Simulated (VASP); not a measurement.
# InAg (Pm) in VASP: single point with LDA

Aim: the single point of InAg with LDA.

All numbers are computed with VASP 6.6.1; they aren't measurements. Logs are shortened: lines on timing, memory, paths and dates and some standing lists are left out, and cuts for length are marked.

### Step 1. The cell of the first run

Symmetry: Pm, No. 6, monoclinic system. The conventional cell has a = 3.465 Å, b = 3.465 Å, c = 3.465 Å, α = 90.00°, β = 90.00°, γ = 90.00°. In (site symmetry m) has 8 Ag at 2.83 to 3.18 Å and 6 In at 3.46 Å within 3.7 Å. Within 3.7 Å of Ag (site symmetry m) lie 8 In at 2.83 to 3.18 Å and 6 Ag at 3.46 Å.

### Step 2. Single point, LDA (atom 1 (In) moved by (-0.200, -0.100) A along y and z)

File INCAR:

```
SYSTEM = InAg
ALGO = Normal ; EDIFF = 1E-6
ENCUT = 500 ; GGA = CA
GGA_COMPAT = .FALSE. ; ISIF = 2
ISMEAR = 0 ; LASPH = .TRUE.
LCHARG = .TRUE. ; LELF = .TRUE.
LREAL = .FALSE. ; LVHAR = .TRUE.
LWAVE = .FALSE. ; NBANDS = 19
NELM = 120 ; PREC = Accurate
SIGMA = 0.15
```

File KPOINTS:

```
k-points
0
G
  14 14 14
  0 0 0
```

File POSCAR:

```
InAg
1.0
    3.4647886600      0.0000000000      0.0000000000
    0.0000000000      3.4647886600      0.0000000000
    0.0000000000      0.0000000000      3.4647886600
In Ag
1 1
Direct
    0.5000000000      0.4422764216      0.4711382108
    0.0000000000      0.0000000000      0.0000000000
```

Potentials or basis: VASP PAW LDA potentials, release 64 (In_d, Ag).

The run is started by

```console
> cat potpaw_LDA.64/In_d/POTCAR potpaw_LDA.64/Ag/POTCAR > POTCAR
> mpirun -np 1 vasp_std > vasp.out
```

OUTCAR:

```text
SYSTEM = InAg
   EDIFF = 1E-6
   ENCUT = 500
   GGA = CA
   ISIF = 2
   ISMEAR = 0
   LASPH = .TRUE.
   LREAL = .FALSE.
   NELM = 120
   PREC = Accurate

 ion  position               nearest neighbor table
   1  0.500  0.442  0.471-   2 2.83   2 2.83   2 2.95   2 2.95   2 3.07   2 3.07   2 3.18   2 3.18

   2  0.000  0.000  0.000-   1 2.83   1 2.83   1 2.95   1 2.95   1 3.07   1 3.07   1 3.18   1 3.18

  LATTYP: Found a simple cubic cell.
 ALAT       =     3.4647886600

  Lattice vectors:

 A1 = (   3.4647886600,   0.0000000000,   0.0000000000)
 A2 = (   0.0000000000,   3.4647886600,   0.0000000000)
 A3 = (   0.0000000000,   0.0000000000,   3.4647886600)

Analysis of symmetry for initial positions (statically):
=====================================================================
 Subroutine PRICEL returns:
 Original cell was already a primitive cell.

 Routine SETGRP: Setting up the symmetry group for a
 simple cubic supercell.

 Subroutine GETGRP returns: Found  2 space group operations
 (whereof  2 operations were pure point group operations)
 out of a pool of 48 trial point group operations.

The static configuration has the point symmetry C_1h.

Analysis of symmetry for dynamics (positions and initial velocities):
=====================================================================
 Subroutine PRICEL returns:
 Original cell was already a primitive cell.

 Routine SETGRP: Setting up the symmetry group for a
 simple cubic supercell.

 Subroutine GETGRP returns: Found  2 space group operations
 (whereof  2 operations were pure point group operations)
 out of a pool of 48 trial point group operations.

The dynamic configuration has the point symmetry C_1h.

 Subroutine INISYM returns: Found  2 space group operations
 (whereof  2 operations are pure point group operations),
 and found     1 'primitive' translations

----------------------------------------------------------------------------------------

                                     Primitive cell

  volume of cell :      41.5940

  direct lattice vectors                    reciprocal lattice vectors
     3.464788660  0.000000000  0.000000000     0.288617892  0.000000000  0.000000000
     0.000000000  3.464788660  0.000000000     0.000000000  0.288617892  0.000000000
     0.000000000  0.000000000  3.464788660     0.000000000  0.000000000  0.288617892

  length of vectors
     3.464788660  3.464788660  3.464788660     0.288617892  0.288617892  0.288617892

[... 79 lines left out ...]
   NELM   =    120;   NELMIN=  2; NELMDL= -5     # of ELM steps
   EDIFF  = 0.1E-05   stopping-criterion for ELM
   LREAL  =      F    real-space projection
   EDIFFG = 0.1E-04   stopping-criterion for IOM
   NSW    =      0    number of steps for IOM
   IBRION =     -1    ionic relax: 0-MD 1-quasi-New 2-CG
   NFREE  =      0    steps in history (QN), initial steepest desc. (CG)
   ISIF   =      2    stress and relaxation
   ISYM   =      2    0-nonsym 1-usesym 2-fastsym
   POTIM  = 0.5000    time-step for ionic-motion
   TEBEG  =    0.0;   TEEND  =   0.0 temperature during run
   PSTRESS=    0.0 pullay stress
   NELECT =      24.0000    total number of electrons
   NUPDOWN=      -1.0000    fix difference up-down
   EMIN   =  10.00;   EMAX   =-10.00  energy-range for DOS
   EFERMI =   0.00;   METHOD = LEGACY
   ISMEAR =     0;   SIGMA  =   0.15  broadening in eV -4-tet -1-fermi 0-gaus
   EFERMI_NEDOS =   21; number of points for ismear=-14 and -15
   IALGO  =     38    algorithm
   IMIX   =      4    mixing-type and parameters
     AMIX     =   0.40;   BMIX     =  1.00
     AMIX_MAG =   1.60;   BMIX_MAG =  1.00
  volume/ion in A,a.u.               =      20.80       140.34
  Fermi-wavevector in a.u.,A,eV,Ry     =   1.362914  2.575534 25.273297  1.857535
  Thomas-Fermi vector in A             =   2.489362
   LORBIT       =      0    0 simple, 1 ext, 2 COOP (PROOUT), +10 PAW based schemes
   GGA     = CA    functional components
   LHFCALC =     F    Hartree Fock is set to
   AEXX    =    0.0000 exact exchange contribution
   IVDW    =     0    specifies the selected vdW correction
   LEPSILON=     F    determine dielectric tensor
   LRPA    =     F    only Hartree local field effects (RPA)
 non-spin polarized calculation
 Gauss-broadening in eV      SIGMA  =   0.15
  energy-cutoff  :      500.00
  volume of cell :       41.59
 maximum number of plane-waves:      1078
 NGX is ok and might be reduce to    28
   NGX = 13   NGY = 13   NGZ = 13

 number of electron      24.0000005 magnetization

 Free energy of the ion-electron system (eV)
  ---------------------------------------------------
  ext. energy  EPLUGINS =         0.00000000
  ---------------------------------------------------
  free energy    TOTEN  =        -6.83626540 eV

  energy without entropy =       -6.82690083  energy(sigma->0) =       -6.83158312

 E-fermi :   8.3038     XC(G=0): -11.5700

 val. band max:        8.3030929459   @ k =  -0.0714   0.3571   0.4286
 cond. band min:       8.3053641151   @ k =  -0.2857  -0.0714   0.2857
 fundamental gap:      0.0022711692
 Fermi energy:         8.3037635008

 k-point     1 :       0.0000    0.0000    0.0000
  band No.  band energies     occupation
      1      -6.4710      2.00000
      2      -6.4676      2.00000
      3      -6.2293      2.00000
      4      -6.2162      2.00000
      5      -6.2128      2.00000
      6      -1.2343      2.00000
[... 505 lines left out ...]
      6      -1.0952      2.00000
[... 11 lines left out ...]
     18      22.5237      0.00000
     19      23.1616      0.00000

 [... further k-points ...]

------------------------ aborting loop because EDIFF is reached ----------------------------------------

  FORCE on cell =-STRESS in cart. coord.  units (eV):
  Direction    XX          YY          ZZ          XY          YZ          ZX
  --------------------------------------------------------------------------------------
  -------------------------------------------------------------------------------------
  Total       -1.0008003     -1.1835995     -1.0522122      0.0000000      0.2302597      0.0000000
  in kB      -38.5503012    -45.5916302    -40.5306590      0.0000000      8.8694829      0.0000000
  external PRESSURE =     -41.5575301 kB  Pullay stress =       0.0000000 kB

 VOLUME and BASIS-vectors are now :
 -----------------------------------------------------------------------------
  energy-cutoff  :      500.00
  volume of cell :       41.59
      direct lattice vectors                 reciprocal lattice vectors
     3.464788660  0.000000000  0.000000000     0.288617892  0.000000000  0.000000000
     0.000000000  3.464788660  0.000000000     0.000000000  0.288617892  0.000000000
     0.000000000  0.000000000  3.464788660     0.000000000  0.000000000  0.288617892

 POSITION                                       TOTAL-FORCE (eV/Angst)
 -----------------------------------------------------------------------------------
      1.73239      1.53239      1.63239         0.000000      0.321604      0.186681
      0.00000      0.00000      0.00000         0.000000     -0.321604     -0.186681
 -----------------------------------------------------------------------------------
    total drift:                                0.000000      0.000134     -0.000240

  FREE ENERGIE OF THE ION-ELECTRON SYSTEM (eV)
  ---------------------------------------------------
  free  energy   TOTEN  =        -6.8362654004 eV

  energy  without entropy=       -6.8269008328  energy(sigma->0) =       -6.83158312
```

It took 7.1 min on 1 thread of Intel Xeon 6975P-C, shared host; peak memory 0.65 GiB.

Results:

```yaml
Free_energy: -6.8363 eV
Pressure: -4.2 GPa
Largest_force: 0.372 eV/Å
Band_gap_on_the_k_mesh: zero (band 12 reaches 11.40 eV, above the bottom of band 13 at 7.09 eV)
```

Forces on the atoms (eV/Å):
```
In   0.000  0.322  0.187
Ag   0.000 -0.322 -0.187
```

Caveat: the cell differs from its parent crystal (atom 1 (In) moved by (-0.200, -0.100) A along y and z); spin-orbit coupling is left out, which moves the levels of the heavy elements.
